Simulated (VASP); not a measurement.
# In in VASP: further runs, part 2 of 2

VASP 6.6.1. The steps go on from the part before.

### 4 Single point, PBEsol

Contents of INCAR:

```
SYSTEM = In
  PREC = Accurate
  ENCUT = 500
  EDIFF = 1E-6
  ISMEAR = -1
  SIGMA = 0.05
  LREAL = .False.
  LASPH = .True.
  NELM = 120
  ALGO = Normal
  ISIF = 2
  LWAVE = .False.
  LCHARG = .True.
  GGA = PS
  LELF = .True.
  LVHAR = .True.
  NBANDS = 12
  GGA_COMPAT = .False.
```

Contents of KPOINTS:

```
Automatic mesh
0
Gamma
  8 8 8
  0 0 0
```

Contents of POSCAR:

```
In
1.0
   -1.9013504924      1.9013504924      1.8825252400
    1.9013504924     -1.9013504924      1.8825252400
    1.8636999876      1.8636999876     -1.8825252400
In
1
Direct
    0.0000000000      0.0000000000      0.0000000000
```

Potentials or basis: VASP PAW PBE potentials, release 64 (In_d).

Run with:

```
$ cat potpaw_PBE.64/In_d/POTCAR > POTCAR
$ mpirun -np 1 vasp_std > vasp.out
```

OUTCAR:

```text
SYSTEM = In
   PREC = Accurate
   ENCUT = 500
   EDIFF = 1E-6
   ISMEAR = -1
   LREAL = .False.
   LASPH = .True.
   NELM = 120
   ISIF = 2
   GGA = PS

 ion  position               nearest neighbor table
   1  0.000  0.000  0.000-

  LATTYP: Found a face centered orthorhombic cell.
 ALAT       =     3.7650504800
 B/A-ratio  =     1.4000714267
 C/A-ratio  =     1.4283556980

  Lattice vectors:

 A1 = (  -0.0376505048,   3.7650504800,   0.0000000000)
 A2 = (  -1.9013504924,   1.9013504924,   1.8825252400)
 A3 = (   1.8636999876,   1.8636999876,   1.8825252400)

Analysis of symmetry for initial positions (statically):
=====================================================================
 Subroutine PRICEL returns:
 Original cell was already a primitive cell.

 Routine SETGRP: Setting up the symmetry group for a
 face centered orthorhombic supercell.

 Subroutine GETGRP returns: Found  8 space group operations
 (whereof  8 operations were pure point group operations)
 out of a pool of  8 trial point group operations.

The static configuration has the point symmetry D_2h.

Analysis of symmetry for dynamics (positions and initial velocities):
=====================================================================
 Subroutine PRICEL returns:
 Original cell was already a primitive cell.

 Routine SETGRP: Setting up the symmetry group for a
 face centered orthorhombic supercell.

 Subroutine GETGRP returns: Found  8 space group operations
 (whereof  8 operations were pure point group operations)
 out of a pool of  8 trial point group operations.

The dynamic configuration has the point symmetry D_2h.

 Subroutine INISYM returns: Found  8 space group operations
 (whereof  8 operations are pure point group operations),
 and found     1 'primitive' translations

----------------------------------------------------------------------------------------

                                     Primitive cell

  volume of cell :      26.6833

  direct lattice vectors                    reciprocal lattice vectors
    -1.901350492  1.901350492  1.882525240     0.002656273  0.265627251  0.265600689
     1.901350492 -1.901350492  1.882525240     0.265627251  0.002656273  0.265600689
     1.863699988  1.863699988 -1.882525240     0.268283524  0.268283524  0.000000000

  length of vectors
     3.282402880  3.282402880  3.238928305     0.375644271  0.375644271  0.379410198

  position of ions in fractional coordinates (direct lattice)
     0.000000000  0.000000000  0.000000000

  ion indices of the primitive-cell ions
   primitive index   ion index
                 1           1

----------------------------------------------------------------------------------------

 KPOINTS: Automatic mesh

Automatic generation of k-mesh.
 Grid dimensions read from file:
 generate k-points for:    8    8    8

 Generating k-lattice:

  Cartesian coordinates                     Fractional coordinates (reciprocal lattice)
     0.000332034  0.033203406  0.033200086     0.125000000  0.000000000  0.000000000
     0.033203406  0.000332034  0.033200086     0.000000000  0.125000000  0.000000000
     0.033535440  0.033535440  0.000000000     0.000000000  0.000000000  0.125000000

  Length of vectors
     0.046955534  0.046955534  0.047426275

  Shift w.r.t. Gamma in fractional coordinates (k-lattice)
     0.000000000  0.000000000  0.000000000

 Subroutine IBZKPT returns following result:
 ===========================================

 Found     95 irreducible k-points:

 Following reciprocal coordinates:
            Coordinates               Weight
  0.000000  0.000000  0.000000      1.000000
  0.125000  0.000000 -0.000000      8.000000
  0.250000  0.000000 -0.000000      8.000000
  0.375000  0.000000 -0.000000      8.000000
  0.500000  0.000000 -0.000000      4.000000
  0.125000  0.125000  0.000000      4.000000
[... 16 lines left out ...]
  0.125000  0.000000  0.125000      8.000000
  0.250000  0.000000  0.125000      8.000000
 [... further k-points ...]
   k-points           NKPTS =     95   k-points in BZ     NKDIM =     95   number of bands    NBANDS=     12
   number of dos      NEDOS =    301   number of ions     NIONS =      1
   total plane-waves  NPLWV =  13824
   dimension x,y,z NGX =    24 NGY =   24 NGZ =   24
   dimension x,y,z NGXF=    48 NGYF=   48 NGZF=   48
   ions per type =               1
   NGX,Y,Z   is equivalent  to a cutoff of  12.16, 12.16, 12.32 a.u.
   NGXF,Y,Z  is equivalent  to a cutoff of  24.31, 24.31, 24.64 a.u.
 SYSTEM =  In
   PREC   = accura    normal or accurate (medium, high low for compatibility)
   ISTART =      0    job   : 0-new  1-cont  2-samecut
   ICHARG =      2    charge: 1-file 2-atom 10-const
   ISPIN  =      1    spin polarized calculation?
   LNONCOLLINEAR =      F non collinear calculations
   LSORBIT =      F    spin-orbit coupling
   LASPH  =      T    aspherical Exc in radial PAW
   ENCUT  =  500.0 eV  36.75 Ry    6.06 a.u.   5.98  5.98  5.91*2*pi/ulx,y,z
   NELM   =    120;   NELMIN=  2; NELMDL= -5     # of ELM steps
   EDIFF  = 0.1E-05   stopping-criterion for ELM
   LREAL  =      F    real-space projection
   EDIFFG = 0.1E-04   stopping-criterion for IOM
   NSW    =      0    number of steps for IOM
   IBRION =     -1    ionic relax: 0-MD 1-quasi-New 2-CG
   NFREE  =      0    steps in history (QN), initial steepest desc. (CG)
   ISIF   =      2    stress and relaxation
   ISYM   =      2    0-nonsym 1-usesym 2-fastsym
   POTIM  = 0.5000    time-step for ionic-motion
   TEBEG  =    0.0;   TEEND  =   0.0 temperature during run
   PSTRESS=    0.0 pullay stress
   NELECT =      13.0000    total number of electrons
   NUPDOWN=      -1.0000    fix difference up-down
   EMIN   =  10.00;   EMAX   =-10.00  energy-range for DOS
   EFERMI =   0.00;   METHOD = LEGACY
   ISMEAR =    -1;   SIGMA  =   0.05  broadening in eV -4-tet -1-fermi 0-gaus
   EFERMI_NEDOS =   21; number of points for ismear=-14 and -15
   IALGO  =     38    algorithm
   IMIX   =      4    mixing-type and parameters
     AMIX     =   0.40;   BMIX     =  1.00
     AMIX_MAG =   1.60;   BMIX_MAG =  1.00
  volume/ion in A,a.u.               =      26.68       180.07
  Fermi-wavevector in a.u.,A,eV,Ry     =   1.288179  2.434306 22.577585  1.659406
  Thomas-Fermi vector in A             =   2.420149
   LORBIT       =      0    0 simple, 1 ext, 2 COOP (PROOUT), +10 PAW based schemes
   GGA     = PS    functional components
   LHFCALC =     F    Hartree Fock is set to
   AEXX    =    0.0000 exact exchange contribution
   IVDW    =     0    specifies the selected vdW correction
   LEPSILON=     F    determine dielectric tensor
   LRPA    =     F    only Hartree local field effects (RPA)
 non-spin polarized calculation
  energy-cutoff  :      500.00
  volume of cell :       26.68
 maximum number of plane-waves:       690
   NGX = 11   NGY = 11   NGZ = 11

 number of electron      13.0000004 magnetization

 Free energy of the ion-electron system (eV)
  ---------------------------------------------------
  ext. energy  EPLUGINS =         0.00000000
  ---------------------------------------------------
  free energy    TOTEN  =        -2.93926323 eV

  energy without entropy =       -2.93001122  energy(sigma->0) =       -2.93463722

 E-fermi :   7.2524     XC(G=0): -10.3126

 val. band max:        7.2506513361   @ k =  -0.1250  -0.3750   0.1250
 cond. band min:       7.2744054378   @ k =   0.2500   0.2500   0.2500
 fundamental gap:      0.0237541017
 Fermi energy:         7.2523952774

 k-point     1 :       0.0000    0.0000    0.0000
  band No.  band energies     occupation
      1      -7.4510      2.00000
      2      -7.4333      2.00000
      3      -7.4149      2.00000
      4      -7.1651      2.00000
      5      -7.1646      2.00000
      6      -2.2891      2.00000
      7      17.7804      0.00000
      8      18.0116      0.00000
      9      18.1913      0.00000
     10      19.9718      0.00000
     11      20.0829      0.00000
     12      20.2516      0.00000
[... 331 lines left out ...]
 k-point    24 :       0.2500    0.0000    0.1250
  band No.  band energies     occupation
      1      -7.4851      2.00000
      2      -7.4145      2.00000
      3      -7.2123      2.00000
      4      -7.1790      2.00000
      5      -7.1318      2.00000
      6       0.2820      2.00000
      7       8.9291      0.00000
      8      12.1141      0.00000
      9      14.2802      0.00000
     10      18.0345      0.00000
     11      20.1469      0.00000
     12      20.9726      0.00000

 [... further k-points ...]

------------------------ aborting loop because EDIFF is reached ----------------------------------------

  FORCE on cell =-STRESS in cart. coord.  units (eV):
  Direction    XX          YY          ZZ          XY          YZ          ZX
  --------------------------------------------------------------------------------------
  -------------------------------------------------------------------------------------
  Total       -0.1985512     -0.1985512     -0.1902793     -0.1182965      0.0000000      0.0000000
  in kB      -11.9218656    -11.9218656    -11.4251806     -7.1030293      0.0000000      0.0000000
  external PRESSURE =     -11.7563039 kB  Pullay stress =       0.0000000 kB

 VOLUME and BASIS-vectors are now :
 -----------------------------------------------------------------------------
  energy-cutoff  :      500.00
  volume of cell :       26.68
      direct lattice vectors                 reciprocal lattice vectors
    -1.901350492  1.901350492  1.882525240     0.002656273  0.265627251  0.265600689
     1.901350492 -1.901350492  1.882525240     0.265627251  0.002656273  0.265600689
     1.863699988  1.863699988 -1.882525240     0.268283524  0.268283524  0.000000000

 POSITION                                       TOTAL-FORCE (eV/Angst)
 -----------------------------------------------------------------------------------
      0.00000      0.00000      0.00000        -0.000000      0.000000     -0.000000
 -----------------------------------------------------------------------------------
    total drift:                               -0.000000      0.000000      0.000000

  FREE ENERGIE OF THE ION-ELECTRON SYSTEM (eV)
  ---------------------------------------------------
  free  energy   TOTEN  =        -2.9392632301 eV

  energy  without entropy=       -2.9300112164  energy(sigma->0) =       -2.93463722
```

Wall time 17 s (1 thread of Intel Xeon Platinum 8375C at 2.90GHz (Ice Lake), shared host); peak memory 0.15 GiB.

What came out:

```yaml
Free_energy: -2.9393 eV
Pressure: -1.2 GPa
Band_gap_on_the_k_mesh: zero (an odd number of electrons rules out a gap without spin polarisation)
```

Caveat: the PAW data sets were made with another functional, which shifts forces and pressure a little; spin-orbit coupling is left out, which moves the levels of the heavy elements.

### 5 The runs side by side

| cell | k mesh | gap on the mesh (eV) | pressure (GPa) |
| --- | --- | --- | --- |
| a = 3.261 Å, angles 110.3, 110.3, 107.9°, 1 atom | 10 × 10 × 10 | none | -1.3 |
| a = 3.261 Å, angles 109.5°, 1 atom | 8 × 8 × 8 | none | -1.2 |
| a = 3.282, b = 3.282, c = 3.239 Å, angles 109.5, 109.5, 110.0°, 1 atom | 8 × 8 × 8 | none | -1.2 |

Alike in all rows: task single point; level PBEsol; potentials or basis VASP PAW PBE potentials, release 64 (In_d); no spin polarisation; cutoff (eV) 500; smearing fermi-dirac 0.05 eV.

Caveats: the PAW data sets were made with another functional, which shifts forces and pressure a little; spin-orbit coupling is left out, which moves the levels of the heavy elements.

Total energies depend on the potentials used, so only differences within one code and one set of settings carry meaning.

The gap in the log of VASP goes by the Fermi energy; the results here count the filled bands.